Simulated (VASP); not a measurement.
# CaO (Fm-3m) in VASP: a series of runs

The runs below take CaO through single point, with r2SCAN+D3(BJ), r2SCAN+rVV10.

All numbers are computed with VASP 6.6.1; they aren't measurements. Logs are shortened: lines on timing, memory, paths and dates and some standing lists are left out, and cuts for length are marked.

## 1. The cell of the first run

It takes space group Fm-3m (No. 225, cubic). The conventional cell has a = 4.709 Å, b = 4.709 Å, c = 4.709 Å, α = 90.00°, β = 90.00°, γ = 90.00°. Ca (site symmetry m-3m) has 6 O at 2.35 Å within 3.1 Å. O (site symmetry m-3m) has 6 Ca at 2.35 Å within 3.1 Å.

## 2. Single point, r2SCAN+D3(BJ)

Contents of POSCAR:

```
CaO
1.0
    0.0000000000      2.3544897713      2.3544897713
    2.3544897713      0.0000000000      2.3544897713
    2.3544897713      2.3544897713      0.0000000000
Ca O
1 1
Direct
    0.0000000000      0.0000000000      0.0000000000
    0.5000000000      0.5000000000      0.5000000000
```

Contents of INCAR.step1:

```
SYSTEM = CaO
ALGO = Normal ; EDIFF = 1E-5
ENCUT = 1480 ; GGA = PE
GGA_COMPAT = .False. ; ISMEAR = -1
LASPH = .True. ; LCHARG = .False.
LREAL = .False. ; LWAVE = .True.
NBANDS = 15 ; NELM = 120
PREC = Accurate ; SIGMA = 0.05
```

Contents of INCAR.step2:

```
SYSTEM = CaO
ALGO = Normal ; EDIFF = 1E-6
ENCUT = 1480 ; GGA_COMPAT = .False.
ISIF = 2 ; ISMEAR = -1
ISTART = 1 ; IVDW = 12
LASPH = .True. ; LCHARG = .True.
LELF = .True. ; LMIXTAU = .True.
LREAL = .False. ; LVHAR = .True.
LWAVE = .False. ; METAGGA = R2SCAN
NBANDS = 15 ; NELM = 120
PREC = Accurate ; SIGMA = 0.05
VDW_A1 = 0.49484001 ; VDW_A2 = 5.73083694
VDW_S6 = 1.0 ; VDW_S8 = 0.78981345
```

Contents of KPOINTS:

```
k-points
0
Gamma
  10 10 10
  0 0 0
```

Potentials or basis: VASP PAW PBE potentials, release 64 (Ca_sv, O_h).

Launch:

```
$ cat potpaw_PBE.64/Ca_sv/POTCAR potpaw_PBE.64/O_h/POTCAR > POTCAR
$ cp INCAR.step1 INCAR
$ mpirun -np 1 vasp_std > vasp.out
$ cp INCAR.step2 INCAR
$ mpirun -np 1 vasp_std > vasp.out
```

OUTCAR:

```text
SYSTEM = CaO
   EDIFF = 1E-6
   ENCUT = 1480
   ISIF = 2
   ISMEAR = -1
   ISTART = 1
   IVDW = 12
   LASPH = .True.
   LREAL = .False.
   METAGGA = R2SCAN
   NELM = 120
   PREC = Accurate
 IVDW          = 12

 ion  position               nearest neighbor table
   1  0.000  0.000  0.000-
   2  0.500  0.500  0.500-

  LATTYP: Found a face centered cubic cell.
 ALAT       =     4.7089795426

  Lattice vectors:

 A1 = (   0.0000000000,   2.3544897713,   2.3544897713)
 A2 = (   2.3544897713,   0.0000000000,   2.3544897713)
 A3 = (   2.3544897713,   2.3544897713,   0.0000000000)

Analysis of symmetry for initial positions (statically):
=====================================================================
 Subroutine PRICEL returns:
 Original cell was already a primitive cell.

 Routine SETGRP: Setting up the symmetry group for a
 face centered cubic supercell.

 Subroutine GETGRP returns: Found 48 space group operations
 (whereof 48 operations were pure point group operations)
 out of a pool of 48 trial point group operations.

The static configuration has the point symmetry O_h .

Analysis of symmetry for dynamics (positions and initial velocities):
=====================================================================
 Subroutine PRICEL returns:
 Original cell was already a primitive cell.

 Routine SETGRP: Setting up the symmetry group for a
 face centered cubic supercell.

 Subroutine GETGRP returns: Found 48 space group operations
 (whereof 48 operations were pure point group operations)
 out of a pool of 48 trial point group operations.

The dynamic configuration has the point symmetry O_h .

 Subroutine INISYM returns: Found 48 space group operations
 (whereof 48 operations are pure point group operations),
 and found     1 'primitive' translations

----------------------------------------------------------------------------------------

                                     Primitive cell

  volume of cell :      26.1048

  direct lattice vectors                    reciprocal lattice vectors
     0.000000000  2.354489771  2.354489771    -0.212360235  0.212360235  0.212360235
     2.354489771  0.000000000  2.354489771     0.212360235 -0.212360235  0.212360235
     2.354489771  2.354489771  0.000000000     0.212360235  0.212360235 -0.212360235

  length of vectors
     3.329751367  3.329751367  3.329751367     0.367818716  0.367818716  0.367818716

  position of ions in fractional coordinates (direct lattice)
     0.000000000  0.000000000  0.000000000
     0.500000000  0.500000000  0.500000000

  ion indices of the primitive-cell ions
   primitive index   ion index
                 1           1
                 2           2

[... 84 lines left out ...]
   EMIN   =  10.00;   EMAX   =-10.00  energy-range for DOS
   EFERMI =   0.00;   METHOD = LEGACY
   ISMEAR =    -1;   SIGMA  =   0.05  broadening in eV -4-tet -1-fermi 0-gaus
   EFERMI_NEDOS =   21; number of points for ismear=-14 and -15
   IALGO  =     38    algorithm
   IMIX   =      4    mixing-type and parameters
     AMIX     =   0.40;   BMIX     =  1.00
     AMIX_MAG =   1.60;   BMIX_MAG =  1.00
  volume/ion in A,a.u.               =      13.05        88.08
  Fermi-wavevector in a.u.,A,eV,Ry     =   1.390619  2.627888 26.311218  1.933820
  Thomas-Fermi vector in A             =   2.514536
   LORBIT       =      0    0 simple, 1 ext, 2 COOP (PROOUT), +10 PAW based schemes
   METAGGA = R2SCAN    functional components
   LHFCALC =     F    Hartree Fock is set to
   AEXX    =    0.0000 exact exchange contribution
   IVDW    =    12    specifies the selected vdW correction
   LEPSILON=     F    determine dielectric tensor
   LRPA    =     F    only Hartree local field effects (RPA)
 non-spin polarized calculation
  energy-cutoff  :     1480.00
  volume of cell :       26.10
 maximum number of plane-waves:      3395
 NGX is ok and might be reduce to    42

 number of electron      16.0000001 magnetization

 Free energy of the ion-electron system (eV)
  ---------------------------------------------------
  ext. energy  EPLUGINS =         0.00000000
  ---------------------------------------------------
  free energy    TOTEN  =       -19.42424869 eV

  energy without entropy =      -19.42424869  energy(sigma->0) =      -19.42424869

 E-fermi :   3.6041     XC(G=0): -11.4060

 val. band max:        2.6630767981   @ k =   0.0000   0.0000   0.0000
 cond. band min:       6.8321248993   @ k =   0.5000   0.5000   0.0000
 fundamental gap:      4.1690481012
 Fermi energy:         3.6040529832

 k-point     1 :       0.0000    0.0000    0.0000
  band No.  band energies     occupation
      1     -36.1383      2.00000
      2     -15.9806      2.00000
      3     -15.9806      2.00000
      4     -15.9806      2.00000
      5     -13.9290      2.00000
      6       2.6631      2.00000
      7       2.6631      2.00000
      8       2.6631      2.00000
      9       8.6299      0.00000
     10       9.6704      0.00000
     11       9.6704      0.00000
     12       9.6704      0.00000
     13      11.3767      0.00000
     14      11.3767      0.00000
[... 401 lines left out ...]
      2     -16.8524      2.00000
      3     -16.2255      2.00000
      4     -16.1902      2.00000
      5     -13.2699      2.00000
      6       0.9533      2.00000
      7       2.1058      2.00000
      8       2.2048      2.00000
      9       7.5610      0.00000
     10      11.5421      0.00000
     11      12.5322      0.00000
     12      12.6199      0.00000
     13      12.7525      0.00000
     14      14.9124      0.00000
     15      20.2235      0.00000

 [... further k-points ...]

------------------------ aborting loop because EDIFF is reached ----------------------------------------

 Edisp (eV)   -0.27630

 E8    (eV) :    -0.0993

  FORCE on cell =-STRESS in cart. coord.  units (eV):
  Direction    XX          YY          ZZ          XY          YZ          ZX
  --------------------------------------------------------------------------------------
  -------------------------------------------------------------------------------------
  Total       1.08000     1.08000     1.08000    -0.00000     0.00000     0.00000
  in kB      66.28471    66.28471    66.28471    -0.00000     0.00000     0.00000
  external pressure =       66.28 kB  Pullay stress =        0.00 kB

 VOLUME and BASIS-vectors are now :
 -----------------------------------------------------------------------------
  energy-cutoff  :     1480.00
  volume of cell :       26.10
      direct lattice vectors                 reciprocal lattice vectors
     0.000000000  2.354489771  2.354489771    -0.212360235  0.212360235  0.212360235
     2.354489771  0.000000000  2.354489771     0.212360235 -0.212360235  0.212360235
     2.354489771  2.354489771  0.000000000     0.212360235  0.212360235 -0.212360235

 POSITION                                       TOTAL-FORCE (eV/Angst)
 -----------------------------------------------------------------------------------
      0.00000      0.00000      0.00000         0.000000     -0.000000     -0.000000
      2.35449      2.35449      2.35449        -0.000000      0.000000      0.000000
 -----------------------------------------------------------------------------------
    total drift:                               -0.000000     -0.000000     -0.000000

  FREE ENERGIE OF THE ION-ELECTRON SYSTEM (eV)
  ---------------------------------------------------
  free  energy   TOTEN  =       -19.7005511880 eV

  energy  without entropy=      -19.7005511879  energy(sigma->0) =      -19.70055119
```

OSZICAR.step1:

```text
N       E                     dE             d eps       ncg     rms          rms(c)
DAV:   1     0.203021188223E+03    0.20302E+03   -0.15384E+04  1410   0.244E+03
DAV:   2     0.293921682973E+01   -0.20008E+03   -0.18475E+03  1662   0.441E+02
DAV:   3    -0.139344967257E+02   -0.16874E+02   -0.16403E+02  1701   0.109E+02
DAV:   4    -0.144491705639E+02   -0.51467E+00   -0.51382E+00  2017   0.179E+01
DAV:   5    -0.144560736740E+02   -0.69031E-02   -0.69000E-02  1673   0.224E+00    0.876E+00
DAV:   6    -0.128061126215E+02    0.16500E+01   -0.47565E+00  1958   0.221E+01    0.353E+00
DAV:   7    -0.127485250668E+02    0.57588E-01   -0.40537E-01  1564   0.722E+00    0.180E+00
DAV:   8    -0.127463812429E+02    0.21438E-02   -0.91737E-02  1895   0.349E+00    0.520E-01
DAV:   9    -0.127439409433E+02    0.24403E-02   -0.62275E-03  1501   0.730E-01    0.125E-01
DAV:  10    -0.127445826354E+02   -0.64169E-03   -0.79551E-04  1746   0.297E-01    0.416E-02
DAV:  11    -0.127445562281E+02    0.26407E-04   -0.63633E-05  2103   0.990E-02    0.945E-03
DAV:  12    -0.127445563923E+02   -0.16417E-06   -0.79944E-06  1224   0.336E-02
   1 F= -.12744556E+02 E0= -.12744556E+02  d E =-.372551E-10
```

Run time: 4.6 min. Hardware: 1 thread of Intel Xeon Platinum 8488C (Sapphire Rapids), shared host; peak memory 0.35 GiB.

Results:

```
Free energy                : -19.7006 eV
Pressure                   : 6.6 GPa
Band gap on the k mesh     : 4.17 eV (least direct gap 4.52 eV)
Dispersion energy per atom : -0.138 eV
```

Levels at points of the mesh, in eV from the valence-band top:
```tsv
k point	band 6	band 7	band 8	band 9	band 10	band 11
(0.00, 0.00, 0.00)	0.00	0.00	0.00	5.97	7.01	7.01
(0.50, 0.00, 0.00)	-2.75	-1.33	-1.33	8.00	9.39	9.39
(0.50, 0.50, 0.00)	-1.25	-0.36	-0.36	4.17	9.24	9.99
```

Caveat: the cell stands under pressure; the PAW data sets were made with another functional, which shifts forces and pressure a little.

## 3. Single point, r2SCAN+rVV10

This run uses another cell than the first one, of 13.89 Å³/atom.

Contents of POSCAR:

```
CaO
1.0
    0.0000000000      2.4035556960      2.4035556960
    2.4035556960      0.0000000000      2.4035556960
    2.4035556960      2.4035556960      0.0000000000
Ca O
1 1
Direct
    0.0000000000      0.0000000000      0.0000000000
    0.5000000000      0.5000000000      0.5000000000
```

Contents of INCAR.step1:

```
SYSTEM = CaO
ALGO = Normal ; EDIFF = 1E-5
ENCUT = 1480 ; GGA = PE
GGA_COMPAT = .FALSE. ; ISMEAR = -5
LASPH = .TRUE. ; LCHARG = .FALSE.
LREAL = .FALSE. ; LWAVE = .TRUE.
NBANDS = 15 ; NELM = 120
PREC = Accurate ; SIGMA = 0.1
```

Contents of INCAR.step2:

```
SYSTEM = CaO
ALGO = Normal ; BPARAM = 11.95
CPARAM = 0.0093 ; EDIFF = 1E-6
ENCUT = 1480 ; GGA_COMPAT = .FALSE.
ISIF = 2 ; ISMEAR = -5
ISTART = 1 ; IVDW_NL = 2
LASPH = .TRUE. ; LCHARG = .FALSE.
LMIXTAU = .TRUE. ; LREAL = .FALSE.
LUSE_VDW = .TRUE. ; LWAVE = .FALSE.
METAGGA = R2SCAN ; NBANDS = 15
NELM = 120 ; PREC = Accurate
SIGMA = 0.1
```

Contents of KPOINTS:

```
k-points
0
G
  10 10 10
  0 0 0
```

Potentials or basis: VASP PAW PBE potentials, release 64 (Ca_sv, O_h).

Launch:

```
$ cat potpaw_PBE.64/Ca_sv/POTCAR potpaw_PBE.64/O_h/POTCAR > POTCAR
$ cp INCAR.step1 INCAR
$ mpirun -np 1 vasp_std > vasp.out
$ cp INCAR.step2 INCAR
$ mpirun -np 1 vasp_std > vasp.out
```

Run time: 5.5 min. Hardware: 1 thread of Intel Xeon 6975P-C (Granite Rapids), shared host; peak memory 0.8 GiB.

It converged, with:

| Quantity | Value |
| --- | --- |
| Free energy | -19.0451 eV |
| Pressure | -1.0 GPa |
| Band gap on the k mesh | 4.16 eV (least direct gap 4.54 eV) |

Levels at points of the mesh, in eV from the valence-band top:
```tsv
k point	band 6	band 7	band 8	band 9	band 10	band 11
(0.00, 0.00, 0.00)	0.00	0.00	0.00	5.36	6.85	6.85
(0.50, 0.00, 0.00)	-2.62	-1.20	-1.20	7.68	9.06	9.06
(0.50, 0.50, 0.00)	-1.30	-0.38	-0.38	4.16	8.76	9.66
```

Caveat: the PAW data sets were made with another functional, which shifts forces and pressure a little.
